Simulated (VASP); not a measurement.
# LiF (Fm-3m) in VASP: a series of runs

The runs below take LiF through vibrations by perturbation theory, elastic constants, with PBE.

Everything below comes from runs of VASP 6.6.1. Logs are shortened: lines on timing, memory, paths and dates and some standing lists are left out, and cuts for length are marked.

## Step 1: The cell of the first run

Symmetry: Fm-3m, No. 225, cubic system. The conventional cell has a = 4.068 Å, b = 4.068 Å, c = 4.068 Å, α = 90.00°, β = 90.00°, γ = 90.00°. Li (site symmetry m-3m) has 6 F at 2.03 Å within 2.7 Å. Within 2.7 Å of F (site symmetry m-3m) lie 6 Li at 2.03 Å.

## Step 2: Vibrations by perturbation theory, PBE

The input, INCAR:

```
PREC     = Accurate       # precision mode
ENCUT    = 520            # plane-wave cutoff, eV
EDIFF    = 1E-8           # SCF threshold, eV
ISMEAR   = 0              # smearing method
SIGMA    = 0.01           # smearing width, eV
LREAL    = F              # projectors in reciprocal space
LASPH    = T              # aspherical terms in the spheres
NELM     = 100            # most SCF steps
ALGO     = Normal         # electronic algorithm
ISIF     = 2              # what is computed and relaxed
LWAVE    = F              # write WAVECAR
LCHARG   = T              # write CHGCAR
GGA      = PE             # functional
IBRION   = 8              # ionic algorithm
NSW      = 1              # ionic steps
LEPSILON = T              # dielectric tensor by DFPT
```

The input, KPOINTS:

```
regular mesh
0
Gamma
  12 12 12
```

The input, POSCAR:

```
LiF
1.0
    0.0000000000      2.0340611368      2.0340611368
    2.0340611368      0.0000000000      2.0340611368
    2.0340611368      2.0340611368      0.0000000000
Li F
1 1
Direct
    0.5000000000      0.5000000000      0.5000000000
    0.0000000000      0.0000000000      0.0000000000
```

Potentials or basis: VASP PAW PBE potentials, release 64 (Li_sv, F).

Started as:

```bash
$ cat potpaw_PBE.64/Li_sv/POTCAR potpaw_PBE.64/F/POTCAR > POTCAR
$ mpirun -np 1 vasp_std > vasp.out
```

OUTCAR:

```text
PREC = Accurate
   ENCUT = 520
   EDIFF = 1E-8
   ISMEAR = 0
   LREAL = F
   LASPH = T
   NELM = 100
   ISIF = 2
   GGA = PE
   IBRION = 8
   NSW = 1
   LEPSILON = T

 ion  position               nearest neighbor table
   1  0.500  0.500  0.500-   2 2.03   2 2.03   2 2.03   2 2.03   2 2.03   2 2.03
   2  0.000  0.000  0.000-   1 2.03   1 2.03   1 2.03   1 2.03   1 2.03   1 2.03

  LATTYP: Found a face centered cubic cell.
 ALAT       =     4.0681222736

  Lattice vectors:

 A1 = (   0.0000000000,   2.0340611368,   2.0340611368)
 A2 = (   2.0340611368,   0.0000000000,   2.0340611368)
 A3 = (   2.0340611368,   2.0340611368,   0.0000000000)

Analysis of symmetry for initial positions (statically):
=====================================================================
 Subroutine PRICEL returns:
 Original cell was already a primitive cell.

 Routine SETGRP: Setting up the symmetry group for a
 face centered cubic supercell.

 Subroutine GETGRP returns: Found 48 space group operations
 (whereof 48 operations were pure point group operations)
 out of a pool of 48 trial point group operations.

The static configuration has the point symmetry O_h .

Analysis of symmetry for dynamics (positions and initial velocities):
=====================================================================
 Subroutine PRICEL returns:
 Original cell was already a primitive cell.

 Routine SETGRP: Setting up the symmetry group for a
 face centered cubic supercell.

 Subroutine GETGRP returns: Found 48 space group operations
 (whereof 48 operations were pure point group operations)
 out of a pool of 48 trial point group operations.

The dynamic configuration has the point symmetry O_h .

 Subroutine INISYM returns: Found 48 space group operations
 (whereof 48 operations are pure point group operations),
 and found     1 'primitive' translations

----------------------------------------------------------------------------------------

                                     Primitive cell

  volume of cell :      16.8315

  direct lattice vectors                    reciprocal lattice vectors
     0.000000000  2.034061137  2.034061137    -0.245813654  0.245813654  0.245813654
     2.034061137  0.000000000  2.034061137     0.245813654 -0.245813654  0.245813654
     2.034061137  2.034061137  0.000000000     0.245813654  0.245813654 -0.245813654

  length of vectors
     2.876596846  2.876596846  2.876596846     0.425761737  0.425761737  0.425761737

  position of ions in fractional coordinates (direct lattice)
     0.500000000  0.500000000  0.500000000
     0.000000000  0.000000000  0.000000000

  ion indices of the primitive-cell ions
   primitive index   ion index
                 1           1
                 2           2

----------------------------------------------------------------------------------------

 KPOINTS: regular mesh

Automatic generation of k-mesh.
 Grid dimensions read from file:
 generate k-points for:   12   12   12

 Generating k-lattice:

  Cartesian coordinates                     Fractional coordinates (reciprocal lattice)
    -0.020484471  0.020484471  0.020484471     0.083333333  0.000000000  0.000000000
[... 440 lines left out ...]
  ---------------------------------------------------
  free energy    TOTEN  =        -0.05383785 eV

  energy without entropy =       -0.05383785

------------------------ aborting loop because EDIFF is reached ----------------------------------------

--------------------------------------- Ionic step        2  -------------------------------------------

------------------------ aborting loop because EDIFF is reached ----------------------------------------

--------------------------------------- Ionic step        3  -------------------------------------------

------------------------ aborting loop because EDIFF is reached ----------------------------------------

 PIEZOELECTRIC TENSOR FIELD DIRECTION 3  (e Angst)
 -----------------------------------------------------------------------------
    -0.00018  0.00000  0.00000           ( -0.00001  0.00000  0.00000)
     0.00000 -0.00018 -0.00000           (  0.00000 -0.00001  0.00000)
     0.00000 -0.00000 -0.00007           (  0.00000  0.00000 -0.00001)

 PIEZOELECTRIC TENSOR FIELD DIRECTION 3  (C/m^2)
 -----------------------------------------------------------------------------
    -0.00017  0.00000  0.00000
     0.00000 -0.00017 -0.00000
     0.00000 -0.00000 -0.00007

--------------------------------------- Ionic step        4  -------------------------------------------

------------------------ aborting loop because EDIFF is reached ----------------------------------------

[... ionic steps 5 to 6 ...]

--------------------------------------- Ionic step        7  -------------------------------------------

 Free energy of the ion-electron system (eV)
  ---------------------------------------------------
  ---------------------------------------------------
  free energy    TOTEN  =        -0.52284371 eV

  energy without entropy =       -0.52284371

------------------------ aborting loop because EDIFF is reached ----------------------------------------

 INTERNAL STRAIN TENSOR  FOR ION    2  DIRECTION 1   (eV/Angst):
 -----------------------------------------------------------------------------
     0.00575  0.00000  0.00000
     0.00000  0.00491  0.00000
    -0.00000  0.00000  0.00491

 MACROSCOPIC STATIC DIELECTRIC TENSOR (including local field effects in DFT)
 ------------------------------------------------------
           2.048180    -0.000000     0.000000
           0.000000     2.048180     0.000000
           0.000000    -0.000000     2.048180
 ------------------------------------------------------

 PIEZOELECTRIC TENSOR (including local field effects)  for field in x, y, z        (e  Angst)
          XX          YY          ZZ          XY          YZ          ZX
  --------------------------------------------------------------------------------
  x     0.00000     0.00000     0.00000     0.00000     0.00000     0.00000
  y     0.00000     0.00000     0.00000     0.00000     0.00000     0.00000
  z     0.00000     0.00000     0.00000     0.00000     0.00000     0.00000

 PIEZOELECTRIC TENSOR (including local field effects)  for field in x, y, z        (C/m^2)
          XX          YY          ZZ          XY          YZ          ZX
  --------------------------------------------------------------------------------
  x     0.00000     0.00000     0.00000     0.00000     0.00000     0.00000
  y     0.00000     0.00000     0.00000     0.00000     0.00000     0.00000
  z     0.00000     0.00000     0.00000     0.00000     0.00000     0.00000

 BORN EFFECTIVE CHARGES (including local field effects) (in |e|, cummulative output)
 ---------------------------------------------------------------------------------
 ion    1
    1     1.05361    -0.00000     0.00000
    2     0.00000     1.05361     0.00000
    3     0.00000     0.00000     1.05361
 ion    2
    1    -1.05361     0.00000     0.00000
    2    -0.00000    -1.05361     0.00000
    3     0.00000     0.00000    -1.05361

 INTERNAL STRAIN TENSOR FOR ION    2 for displacements in x,y,z  (eV/Angst):
          X           Y           Z          XY          YZ          ZX
  --------------------------------------------------------------------------------
  x     0.00000     0.00000     0.00000     0.00000     0.00000     0.00000
  y     0.00000     0.00000     0.00000     0.00000     0.00000     0.00000
  z     0.00000     0.00000     0.00000     0.00000     0.00000     0.00000

 SECOND DERIVATIVES (NOT SYMMETRIZED)
 ------------------------------------
               1X          1Y          1Z          2X          2Y          2Z
  1X    -1.397236    0.000000    0.000000    1.397236    0.000000    0.000000
  1Y     0.000000   -1.397236    0.000000    0.000000    1.397236    0.000000
  1Z     0.000000    0.000000   -1.397236    0.000000    0.000000    1.397236
  2X     1.377757    0.000000    0.000000   -1.377757    0.000000    0.000000
  2Y     0.000000    1.377757    0.000000    0.000000   -1.377757    0.000000
  2Z     0.000000    0.000000    1.377757    0.000000    0.000000   -1.377757

 Eigenvectors and eigenvalues of the dynamical matrix
 ----------------------------------------------------

   1 f  =    8.150998 THz    51.214232 2PiTHz  271.888034 cm-1    33.709805 meV
             X         Y         Z           dx          dy          dz
      2.034061  2.034061  2.034061     0.000000    0.856282    0.000000
      0.000000  0.000000  0.000000     0.000000   -0.516509    0.000000
[... 21 lines left out ...]
   6 f/i=    0.025306 THz     0.159002 2PiTHz    0.844118 cm-1     0.104657 meV
             X         Y         Z           dx          dy          dz
      2.034061  2.034061  2.034061     0.000000    0.000000   -0.516509
      0.000000  0.000000  0.000000     0.000000    0.000000   -0.856282

--------------------------------------------------------------------------------------------------------

 MACROSCOPIC STATIC DIELECTRIC TENSOR IONIC CONTRIBUTION
 ------------------------------------------------------
           8.601211     0.000000     0.000000
           0.000000     8.601211     0.000000
           0.000000     0.000000     8.601211
 ------------------------------------------------------

 ELASTIC MODULI CONTR FROM IONIC RELAXATION (kBar)
 Direction    XX          YY          ZZ          XY          YZ          ZX
 --------------------------------------------------------------------------------
 XX           0.0000      0.0000      0.0000      0.0000      0.0000      0.0000
 YY           0.0000      0.0000      0.0000      0.0000      0.0000      0.0000
 ZZ           0.0000      0.0000      0.0000      0.0000      0.0000      0.0000
 XY           0.0000      0.0000      0.0000      0.0000      0.0000      0.0000
 YZ           0.0000      0.0000      0.0000      0.0000      0.0000      0.0000
 ZX           0.0000      0.0000      0.0000      0.0000      0.0000      0.0000
 --------------------------------------------------------------------------------

 PIEZOELECTRIC TENSOR IONIC CONTR  for field in x, y, z        (C/m^2)
          XX          YY          ZZ          XY          YZ          ZX
  --------------------------------------------------------------------------------
  x     0.00000     0.00000     0.00000     0.00000     0.00000     0.00000
  y     0.00000     0.00000     0.00000     0.00000     0.00000     0.00000
  z     0.00000     0.00000     0.00000     0.00000     0.00000     0.00000
```

It took 3.7 min on 1 thread of Intel Xeon Platinum 8259CL at 2.50GHz (Skylake/Cascade Lake), shared host; peak memory 0.19 GiB.

Results:

```yaml
Electronic_dielectric_tensor_diagonal: 2.05
Born_charges_mean_of_the_diagonal: Li +1.05; F -1.05 e
Highest_phonon_frequency_at_Γ_LO-TO_splitting_left_out: 272 cm⁻¹
```

Phonon frequencies in cm⁻¹ (negative: imaginary):
```
              q point           frequencies
(0.000, 0.000, 0.000)  -1 -1 -1 272 272 272
```

Electronic dielectric tensor:
```
2.05 0.00 0.00
0.00 2.05 0.00
0.00 0.00 2.05
```

Born effective charge tensors (e):
atom 1, Li
```
1.05 0.00 0.00
0.00 1.05 0.00
0.00 0.00 1.05
```
atom 2, F
```
-1.05  0.00  0.00
 0.00 -1.05  0.00
 0.00  0.00 -1.05
```

Caveat: the cutoff is under 1.25 times the usual one of these potentials, so pressure, stress and relaxed cells hold a basis-set (Pulay) error.

## Step 3: Elastic constants, PBE

The input, INCAR:

```
PREC = Accurate
ENCUT = 600
EDIFF = 1E-8
ISMEAR = 0
SIGMA = 0.01
LREAL = F
LASPH = T
NELM = 80
ALGO = Normal
ISIF = 3
LWAVE = F
LCHARG = F
GGA = PE
NBANDS = 12
IBRION = 6
NFREE = 2
POTIM = 0.015
NSW = 1
```

KPOINTS is that of step 2.

POSCAR is that of step 2.

Potentials or basis: VASP PAW PBE potentials, release 64 (Li_sv, F).

Started as:

```bash
$ cat potpaw_PBE.64/Li_sv/POTCAR potpaw_PBE.64/F/POTCAR > POTCAR
$ mpirun -np 1 vasp_std > vasp.out
```

It took 13 min on 1 thread of AMD EPYC 7R13 (Zen 3), shared host; peak memory 0.26 GiB.

It converged, with:

```
Elastic constants C11, C12, C44                         : 106, 43, 59 GPa
Voigt bulk modulus                                      : 64 GPa
Highest phonon frequency at Γ, LO-TO splitting left out : 272 cm⁻¹
```

Phonon frequencies in cm⁻¹ (negative: imaginary):
```csv
q point,frequencies
"(0.000, 0.000, 0.000)",-1 -1 -1 272 272 272
```

Elastic tensor in Voigt notation (GPa, in the Cartesian axes of the cell as first typed):
```
106  43  43   0   0   0
 43 106  43   0   0   0
 43  43 106   0   0   0
  0   0   0  59   0   0
  0   0   0   0  59   0
  0   0   0   0   0  59
```

Clamped-ion elastic tensor (GPa):
```
106  43  43   0   0   0
 43 106  43   0   0   0
 43  43 106   0   0   0
  0   0   0  59   0   0
  0   0   0   0  59   0
  0   0   0   0   0  59
```

On the elastic constants: the cell is under a tension of 0.75 GPa (a pressure of −0.75 GPa), the mean of the first three numbers on OUTCAR's first "in kB" line. VASP's IBRION = 6 tables leave the pressure out of the nine constants of the upper-left block (C11, C12, …, C33). This is a convention, and it matters only for a stressed cell: the moduli and the test of stability need the slopes of stress against strain, which include it. So 0.75 GPa was taken from those nine, and the others, such as C44, are unchanged. That makes C11 106 GPa in place of 107, and the Voigt bulk modulus 64 GPa in place of 65.

Caveat: the cutoff is under 1.25 times the usual one of these potentials, so pressure, stress and relaxed cells hold a basis-set (Pulay) error.
